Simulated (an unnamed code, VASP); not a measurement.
# Fe: VASP beside the unnamed code

Contents of INCAR:

```
PREC = Accurate ; ENCUT = 520
EDIFF = 1E-7 ; ISMEAR = -1
SIGMA = 0.1 ; LREAL = False
LASPH = True ; NELM = 150
ALGO = Normal ; ISIF = 2
LWAVE = False ; LCHARG = True
ISPIN = 2 ; MAGMOM = 4 4
LORBIT = 11 ; LMAXMIX = 4
GGA = PE ; LELF = True
LVHAR = True ; NBANDS = 19
ISYM = 0
```

File KPOINTS:

```
regular mesh
0
Gamma
  14 14 7
```

The input POSCAR:

```
Fe
1.0
    0.0000000000      1.7955000000      1.7955000000
    1.7955000000      0.0000000000      1.7955000000
    3.5910000000      3.5910000000      0.0000000000
Fe
2
Direct
    0.0000000000      0.0000000000      0.0000000000
    0.0000000000      0.0000000000      0.5000000000
```

Input for the unnamed code:

```yaml
crystal:
  lattice:
    - [0.0, 1.7955, 1.7955]
    - [1.7955, 0.0, 1.7955]
    - [3.591, 3.591, 0.0]
  atoms:
    - { symbol: Fe, position: [0.0, 0.0, 0.0], spin: 4.0 }
    - { symbol: Fe, position: [0.0, 0.0, 0.5], spin: 4.0 }
  symmetry: { detect: false, time_reversal: true }
magnetization:
  spin_polarized: true
hamiltonian:
  xc: pbe
  pseudopotentials: { kind: paw }
basis:
  ecutwfc: 420
kpoints:
  mp_grid: { grid: [14, 14, 7] }
scf:
  occupations: { method: fermi_dirac, width: 0.1 }
output:
  forces: true
  stress: true
```

Alike in both runs: task single point; functional PBE; k mesh 14 × 14 × 7; occupations fermi-dirac, width 0.1 eV; collinear spin.

```csv
,VASP,unnamed code
version,VASP 6.6.1,unnamed code
potentials or method,"VASP PAW PBE potentials, release 64 (Fe)","PAW, plane waves, scalar-relativistic"
plane-wave cutoff (eV),520,420
valence electrons in the cell,16,32
```

```tsv
	VASP	unnamed code	unnamed code less VASP
pressure (GPa)	4.7	4.3	-0.39
net moment per atom (μB)	2.44	2.41	-0.032
size of the moment on the site where the two differ most (μB)	2.43	2.45	+0.014
```

Site moments also hang on the region over which each program counts them. VASP's potentials hold 16 valence electrons a cell and the unnamed code's 32, so a difference there can come from the potentials and not from the codes. The unnamed code's warnings: stability check not made.
